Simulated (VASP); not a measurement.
# MgTlSe (P4/mmm) in VASP: notebook

Runs on MgTlSe. Level: PBE. Tasks: single point.

Program: VASP 6.6.1. These are calculated values, not measurements. Logs are shortened: lines on timing, memory, paths and dates and some standing lists are left out, and cuts for length are marked.

### Step 1. The cell of the first run

The structure is tetragonal, space group P4/mmm (No. 123). Conventional cell: a = 3.693 Å, b = 3.693 Å, c = 6.717 Å, α = 90.00°, β = 90.00°, γ = 90.00°. Within 3.4 Å of Mg (site symmetry 4/mmm) lie 4 Se at 2.61 Å. Tl (site symmetry 4/mmm) has 2 Se at 3.36 Å and 4 Tl at 3.69 Å and 8 Mg at 4.25 Å within 4.4 Å. Within 3.4 Å of Se (site symmetry 4/mmm) lie 4 Mg at 2.61 Å and 2 Tl at 3.36 Å.

The cell was generated, and may not be a known phase.

### Step 2. Single point, PBE

Contents of INCAR:

```
SYSTEM = MgTlSe
PREC = Accurate ; ENCUT = 600
EDIFF = 1E-6 ; ISMEAR = 0
SIGMA = 0.1 ; LREAL = .FALSE.
LASPH = .TRUE. ; NELM = 120
ALGO = Normal ; ISIF = 2
LWAVE = .FALSE. ; LCHARG = .FALSE.
GGA = PE ; NBANDS = 18
GGA_COMPAT = .FALSE.
```

Contents of KPOINTS:

```
regular mesh
0
G
  4 4 4
  0 0 0
```

Contents of POSCAR:

```
MgTlSe
1.0
    3.6928970931      0.0000000000      0.0000000000
    0.0000000000      3.6928970931      0.0000000000
    0.0000000000      0.0000000000      6.7165754861
Mg Tl Se
1 1 1
Direct
    0.0000000000      0.0000000000      0.0000000000
    0.5000000000      0.5000000000      0.5000000000
    0.5000000000      0.5000000000      0.0000000000
```

Potentials or basis: VASP PAW PBE potentials, release 64 (Mg, Tl_d, Se).

Launch:

```
$ cat potpaw_PBE.64/Mg/POTCAR potpaw_PBE.64/Tl_d/POTCAR potpaw_PBE.64/Se/POTCAR > POTCAR
$ mpirun -np 1 vasp_std > vasp.out
```

OUTCAR:

```text
SYSTEM = MgTlSe
   PREC = Accurate
   ENCUT = 600
   EDIFF = 1E-6
   ISMEAR = 0
   LREAL = .FALSE.
   LASPH = .TRUE.
   NELM = 120
   ISIF = 2
   GGA = PE

 ion  position               nearest neighbor table
   1  0.000  0.000  0.000-   3 2.61   3 2.61   3 2.61   3 2.61
   2  0.500  0.500  0.500-   3 3.36   3 3.36
   3  0.500  0.500  0.000-   1 2.61   1 2.61   1 2.61   1 2.61   2 3.36   2 3.36

  LATTYP: Found a simple tetragonal cell.
 ALAT       =     3.6928970931
 C/A-ratio  =     1.8187821964

  Lattice vectors:

 A1 = (   3.6928970931,   0.0000000000,   0.0000000000)
 A2 = (   0.0000000000,   3.6928970931,   0.0000000000)
 A3 = (   0.0000000000,   0.0000000000,   6.7165754861)

Analysis of symmetry for initial positions (statically):
=====================================================================
 Subroutine PRICEL returns:
 Original cell was already a primitive cell.

 Routine SETGRP: Setting up the symmetry group for a
 simple tetragonal supercell.

 Subroutine GETGRP returns: Found 16 space group operations
 (whereof 16 operations were pure point group operations)
 out of a pool of 16 trial point group operations.

The static configuration has the point symmetry D_4h.

Analysis of symmetry for dynamics (positions and initial velocities):
=====================================================================
 Subroutine PRICEL returns:
 Original cell was already a primitive cell.

 Routine SETGRP: Setting up the symmetry group for a
 simple tetragonal supercell.

 Subroutine GETGRP returns: Found 16 space group operations
 (whereof 16 operations were pure point group operations)
 out of a pool of 16 trial point group operations.

The dynamic configuration has the point symmetry D_4h.

 Subroutine INISYM returns: Found 16 space group operations
 (whereof 16 operations are pure point group operations),
 and found     1 'primitive' translations

----------------------------------------------------------------------------------------

                                     Primitive cell

  volume of cell :      91.5972

  direct lattice vectors                    reciprocal lattice vectors
     3.692897093  0.000000000  0.000000000     0.270790107  0.000000000  0.000000000
     0.000000000  3.692897093  0.000000000     0.000000000  0.270790107  0.000000000
     0.000000000  0.000000000  6.716575486     0.000000000  0.000000000  0.148885396

  length of vectors
     3.692897093  3.692897093  6.716575486     0.270790107  0.270790107  0.148885396

  position of ions in fractional coordinates (direct lattice)
     0.000000000  0.000000000  0.000000000
     0.500000000  0.500000000  0.500000000
     0.500000000  0.500000000  0.000000000

  ion indices of the primitive-cell ions
   primitive index   ion index
                 1           1
                 2           2
                 3           3

----------------------------------------------------------------------------------------

 KPOINTS: regular mesh

Automatic generation of k-mesh.
 Grid dimensions read from file:
 generate k-points for:    4    4    4

 Generating k-lattice:

  Cartesian coordinates                     Fractional coordinates (reciprocal lattice)
     0.067697527  0.000000000  0.000000000     0.250000000  0.000000000  0.000000000
     0.000000000  0.067697527  0.000000000     0.000000000  0.250000000  0.000000000
     0.000000000  0.000000000  0.037221349     0.000000000  0.000000000  0.250000000

  Length of vectors
     0.067697527  0.067697527  0.037221349

  Shift w.r.t. Gamma in fractional coordinates (k-lattice)
     0.000000000  0.000000000  0.000000000

 Subroutine IBZKPT returns following result:
 ===========================================

 Found     18 irreducible k-points:

 Following reciprocal coordinates:
            Coordinates               Weight
  0.000000  0.000000  0.000000      1.000000
  0.250000  0.000000  0.000000      4.000000
  0.500000  0.000000  0.000000      2.000000
  0.250000  0.250000  0.000000      4.000000
  0.500000  0.250000  0.000000      4.000000
  0.500000  0.500000  0.000000      1.000000
[... 10 lines left out ...]
  0.500000  0.250000  0.500000      4.000000
  0.500000  0.500000  0.500000      1.000000
   k-points           NKPTS =     18   k-points in BZ     NKDIM =     18   number of bands    NBANDS=     18
   number of dos      NEDOS =    301   number of ions     NIONS =      3
   total plane-waves  NPLWV =  48600
   dimension x,y,z NGX =    30 NGY =   30 NGZ =   54
   dimension x,y,z NGXF=    60 NGYF=   60 NGZF=  108
   ions per type =               1   1   1
   NGX,Y,Z   is equivalent  to a cutoff of  13.51, 13.51, 13.37 a.u.
   NGXF,Y,Z  is equivalent  to a cutoff of  27.01, 27.01, 26.73 a.u.
 SYSTEM =  MgTlSe
   PREC   = accura    normal or accurate (medium, high low for compatibility)
   ISTART =      0    job   : 0-new  1-cont  2-samecut
   ICHARG =      2    charge: 1-file 2-atom 10-const
   ISPIN  =      1    spin polarized calculation?
   LNONCOLLINEAR =      F non collinear calculations
   LSORBIT =      F    spin-orbit coupling
   LASPH  =      T    aspherical Exc in radial PAW
   ENCUT  =  600.0 eV  44.10 Ry    6.64 a.u.   7.38  7.38 13.41*2*pi/ulx,y,z
   NELM   =    120;   NELMIN=  2; NELMDL= -5     # of ELM steps
   EDIFF  = 0.1E-05   stopping-criterion for ELM
   LREAL  =      F    real-space projection
   EDIFFG = 0.1E-04   stopping-criterion for IOM
   NSW    =      0    number of steps for IOM
   IBRION =     -1    ionic relax: 0-MD 1-quasi-New 2-CG
   NFREE  =      0    steps in history (QN), initial steepest desc. (CG)
   ISIF   =      2    stress and relaxation
   ISYM   =      2    0-nonsym 1-usesym 2-fastsym
   POTIM  = 0.5000    time-step for ionic-motion
   TEBEG  =    0.0;   TEEND  =   0.0 temperature during run
   PSTRESS=    0.0 pullay stress
   NELECT =      21.0000    total number of electrons
   NUPDOWN=      -1.0000    fix difference up-down
   EMIN   =  10.00;   EMAX   =-10.00  energy-range for DOS
   EFERMI =   0.00;   METHOD = LEGACY
   ISMEAR =     0;   SIGMA  =   0.10  broadening in eV -4-tet -1-fermi 0-gaus
   EFERMI_NEDOS =   21; number of points for ismear=-14 and -15
   IALGO  =     38    algorithm
   IMIX   =      4    mixing-type and parameters
     AMIX     =   0.40;   BMIX     =  1.00
     AMIX_MAG =   1.60;   BMIX_MAG =  1.00
  volume/ion in A,a.u.               =      30.53       206.04
  Fermi-wavevector in a.u.,A,eV,Ry     =   1.001968  1.893445 13.659430  1.003940
  Thomas-Fermi vector in A             =   2.134425
   LORBIT       =      0    0 simple, 1 ext, 2 COOP (PROOUT), +10 PAW based schemes
   GGA     = PE    functional components
   LHFCALC =     F    Hartree Fock is set to
   AEXX    =    0.0000 exact exchange contribution
   IVDW    =     0    specifies the selected vdW correction
   LEPSILON=     F    determine dielectric tensor
   LRPA    =     F    only Hartree local field effects (RPA)
 non-spin polarized calculation
 Gauss-broadening in eV      SIGMA  =   0.10
  energy-cutoff  :      600.00
  volume of cell :       91.60
 maximum number of plane-waves:      3114
 NGX is ok and might be reduce to    30

 number of electron      21.0000000 magnetization

 Free energy of the ion-electron system (eV)
  ---------------------------------------------------
  ext. energy  EPLUGINS =         0.00000000
  ---------------------------------------------------
  free energy    TOTEN  =        -8.90216768 eV

  energy without entropy =       -8.89857964  energy(sigma->0) =       -8.90037366

 E-fermi :   3.7509     XC(G=0):  -8.4411

 val. band max:        3.5981508308   @ k =   0.5000   0.5000   0.5000
 cond. band min:       3.8070715891   @ k =   0.5000   0.5000   0.2500
 fundamental gap:      0.2089207583
 Fermi energy:         3.7509410882

 k-point     1 :       0.0000    0.0000    0.0000
  band No.  band energies     occupation
      1     -10.4424      2.00000
      2      -8.2634      2.00000
      3      -8.1278      2.00000
      4      -8.0198      2.00000
      5      -8.0198      2.00000
      6      -7.9489      2.00000
[... 10 lines left out ...]
     17      10.5324      0.00000
     18      11.6336      0.00000

 k-point     2 :       0.2500    0.0000    0.0000
  band No.  band energies     occupation
      1     -10.1654      2.00000
      2      -8.1990      2.00000
      3      -8.0757      2.00000
      4      -8.0426      2.00000
      5      -8.0151      2.00000
      6      -7.9924      2.00000
[... 10 lines left out ...]
     17      10.6060      0.00000
     18      11.4248      0.00000

 k-point     3 :       0.5000    0.0000    0.0000
  band No.  band energies     occupation
      1      -9.8409      2.00000
      2      -8.1714      2.00000
      3      -8.1301      2.00000
      4      -8.0354      2.00000
      5      -8.0103      2.00000
      6      -7.9195      2.00000
[... 10 lines left out ...]
     17      10.4069      0.00000
     18      12.5905      0.00000

 k-point     4 :       0.2500    0.2500    0.0000
  band No.  band energies     occupation
      1      -9.9133      2.00000
      2      -8.0716      2.00000
      3      -8.0666      2.00000
      4      -8.0636      2.00000
      5      -8.0481      2.00000
      6      -8.0211      2.00000
[... 249 lines left out ...]
      4      -8.0678      2.00000
      5      -8.0635      2.00000
      6      -8.0452      2.00000
[... 10 lines left out ...]
     17      10.5594      0.00000
     18      10.5787      0.00000

 k-point    17 :       0.5000    0.2500    0.5000
  band No.  band energies     occupation
      1      -9.5631      2.00000
      2      -8.1243      2.00000
      3      -8.0979      2.00000
      4      -8.0801      2.00000
      5      -8.0628      2.00000
      6      -7.9346      2.00000
[... 10 lines left out ...]
     17       9.5242      0.00000
     18      10.5445      0.00000

 k-point    18 :       0.5000    0.5000    0.5000
  band No.  band energies     occupation
      1      -9.3058      2.00000
      2      -8.1587      2.00000
      3      -8.1153      2.00000
      4      -8.1153      2.00000
      5      -8.0228      2.00000
      6      -7.8397      2.00000
[... 10 lines left out ...]
     17       9.1796      0.00000
     18      11.0370      0.00000

------------------------ aborting loop because EDIFF is reached ----------------------------------------

  FORCE on cell =-STRESS in cart. coord.  units (eV):
  Direction    XX          YY          ZZ          XY          YZ          ZX
  --------------------------------------------------------------------------------------
  -------------------------------------------------------------------------------------
  Total       -0.0568368     -0.0568368      0.1046187      0.0000000      0.0000000      0.0000000
  in kB       -0.9941640     -0.9941640      1.8299433      0.0000000      0.0000000      0.0000000
  external PRESSURE =      -0.0527949 kB  Pullay stress =       0.0000000 kB

 VOLUME and BASIS-vectors are now :
 -----------------------------------------------------------------------------
  energy-cutoff  :      600.00
  volume of cell :       91.60
      direct lattice vectors                 reciprocal lattice vectors
     3.692897093  0.000000000  0.000000000     0.270790107  0.000000000  0.000000000
     0.000000000  3.692897093  0.000000000     0.000000000  0.270790107  0.000000000
     0.000000000  0.000000000  6.716575486     0.000000000  0.000000000  0.148885396

 POSITION                                       TOTAL-FORCE (eV/Angst)
 -----------------------------------------------------------------------------------
      0.00000      0.00000      0.00000         0.000000      0.000000      0.000000
      1.84645      1.84645      3.35829         0.000000      0.000000      0.000000
      1.84645      1.84645      0.00000         0.000000      0.000000      0.000000
 -----------------------------------------------------------------------------------
    total drift:                                0.000000      0.000000      0.000000

  FREE ENERGIE OF THE ION-ELECTRON SYSTEM (eV)
  ---------------------------------------------------
  free  energy   TOTEN  =        -8.9021676756 eV

  energy  without entropy=       -8.8985796369  energy(sigma->0) =       -8.90037366
```

It took 32 s on 1 thread of Intel Xeon (Emerald Rapids), shared host; peak memory 0.23 GiB.

What came out:

```
Free energy            : -8.9022 eV
Pressure               : 0.0 GPa
Band gap on the k mesh : zero (an odd number of electrons rules out a gap without spin polarisation)
```

Levels at points of the mesh, in eV from the Fermi level:
```csv
k point,band 8,band 9,band 10,band 11,band 12,band 13,band 14,band 15
"(0.00, 0.00, 0.00)",-4.69,-2.58,-2.58,0.63,2.41,3.48,5.08,5.08
"(0.50, 0.00, 0.00)",-5.84,-3.66,-2.10,-1.32,1.12,3.58,4.01,5.22
"(0.50, 0.50, 0.00)",-5.25,-4.43,-2.86,-0.41,0.31,0.31,3.58,3.66
"(0.00, 0.00, 0.50)",-2.89,-2.56,-2.56,-0.88,1.77,3.49,4.41,4.63
"(0.50, 0.00, 0.50)",-6.25,-2.09,-2.06,-1.94,1.39,3.26,3.70,3.84
"(0.50, 0.50, 0.50)",-5.20,-5.01,-1.32,-0.33,-0.15,-0.15,2.66,3.06
```

Caveat: the k points lie up to 0.43 Å⁻¹ apart, too coarse for converged energies and pressures of a metal; spin-orbit coupling is left out, which moves the levels of the heavy elements.

### Step 3. Single point, PBE

This run uses another cell than the first one, of 23.07 Å³/atom.

Contents of INCAR:

```
SYSTEM = MgTlSe
PREC     = Accurate       ! precision mode
ENCUT    = 600            ! plane-wave cutoff, eV
EDIFF    = 1E-6           ! SCF threshold, eV
ISMEAR   = 0              ! smearing method
SIGMA    = 0.1            ! smearing width, eV
LREAL    = .FALSE.        ! projectors in reciprocal space
LASPH    = .TRUE.         ! aspherical terms in the spheres
NELM     = 120            ! most SCF steps
ALGO     = Normal         ! electronic algorithm
ISIF     = 2              ! what is computed and relaxed
LWAVE    = .FALSE.        ! write WAVECAR
LCHARG   = .FALSE.        ! write CHGCAR
GGA      = PE             ! functional
NBANDS   = 18             ! bands
GGA_COMPAT= .FALSE.
```

KPOINTS is that of step 2.

Contents of POSCAR:

```
MgTlSe
1.0
    4.0335819800      0.0000000000      0.0000000000
    0.0000000000      4.0335819800      0.0000000000
    0.0000000000      0.0000000000      4.2542021600
Mg Tl Se
1 1 1
Direct
    0.0000000000      0.0000000000      0.0000000000
    0.5000000000      0.5000000000      0.5000000000
    0.5000000000      0.5000000000      0.0000000000
```

Potentials or basis: VASP PAW PBE potentials, release 64 (Mg, Tl_d, Se).

Launch:

```
$ cat potpaw_PBE.64/Mg/POTCAR potpaw_PBE.64/Tl_d/POTCAR potpaw_PBE.64/Se/POTCAR > POTCAR
$ mpirun -np 1 vasp_std > vasp.out
```

OUTCAR:

```text
SYSTEM = MgTlSe
   PREC = Accurate
   ENCUT = 600
   EDIFF = 1E-6
   ISMEAR = 0
   LREAL = .FALSE.
   LASPH = .TRUE.
   NELM = 120
   ISIF = 2
   GGA = PE

 ion  position               nearest neighbor table
   1  0.000  0.000  0.000-   3 2.85   3 2.85   3 2.85   3 2.85   2 3.56   2 3.56   2 3.56   2 3.56
                             2 3.56   2 3.56   2 3.56   2 3.56
   2  0.500  0.500  0.500-   3 2.13   3 2.13   1 3.56   1 3.56   1 3.56   1 3.56   1 3.56   1 3.56
                             1 3.56   1 3.56
   3  0.500  0.500  0.000-   2 2.13   2 2.13   1 2.85   1 2.85   1 2.85   1 2.85

  LATTYP: Found a simple tetragonal cell.
[... 567 lines left out ...]
  --------------------------------------------------------------------------------------
  -------------------------------------------------------------------------------------
  Total        1.1530780      1.1530780     45.4869683      0.0000000      0.0000000      0.0000000
  in kB       26.6912786     26.6912786   1052.9255757      0.0000000      0.0000000      0.0000000
  external PRESSURE =     368.7693777 kB  Pullay stress =       0.0000000 kB

 VOLUME and BASIS-vectors are now :
 -----------------------------------------------------------------------------
  energy-cutoff  :      600.00
  volume of cell :       69.21
      direct lattice vectors                 reciprocal lattice vectors
     4.033581980  0.000000000  0.000000000     0.247918601  0.000000000  0.000000000
     0.000000000  4.033581980  0.000000000     0.000000000  0.247918601  0.000000000
     0.000000000  0.000000000  4.254202160     0.000000000  0.000000000  0.235061702

 POSITION                                       TOTAL-FORCE (eV/Angst)
 -----------------------------------------------------------------------------------
      0.00000      0.00000      0.00000         0.000000      0.000000      0.000000
      2.01679      2.01679      2.12710         0.000000      0.000000      0.000000
      2.01679      2.01679      0.00000         0.000000      0.000000      0.000000
 -----------------------------------------------------------------------------------
    total drift:                                0.000000     -0.000000     -0.000000

  FREE ENERGIE OF THE ION-ELECTRON SYSTEM (eV)
  ---------------------------------------------------
  free  energy   TOTEN  =        -1.8190550350 eV

  energy  without entropy=       -1.8060447658  energy(sigma->0) =       -1.81254990
```

It took 25 s on 1 thread of Intel Xeon 8481C, shared host; peak memory 0.2 GiB.

Results:

```yaml
Free_energy: -1.8191 eV
Pressure: 36.9 GPa
Band_gap_on_the_k_mesh: zero (an odd number of electrons rules out a gap without spin polarisation)
```

Caveat: the k points lie up to 0.39 Å⁻¹ apart, too coarse for converged energies and pressures of a metal; spin-orbit coupling is left out, which moves the levels of the heavy elements.

The gap in the log of VASP goes by the Fermi energy; the results here count the filled bands.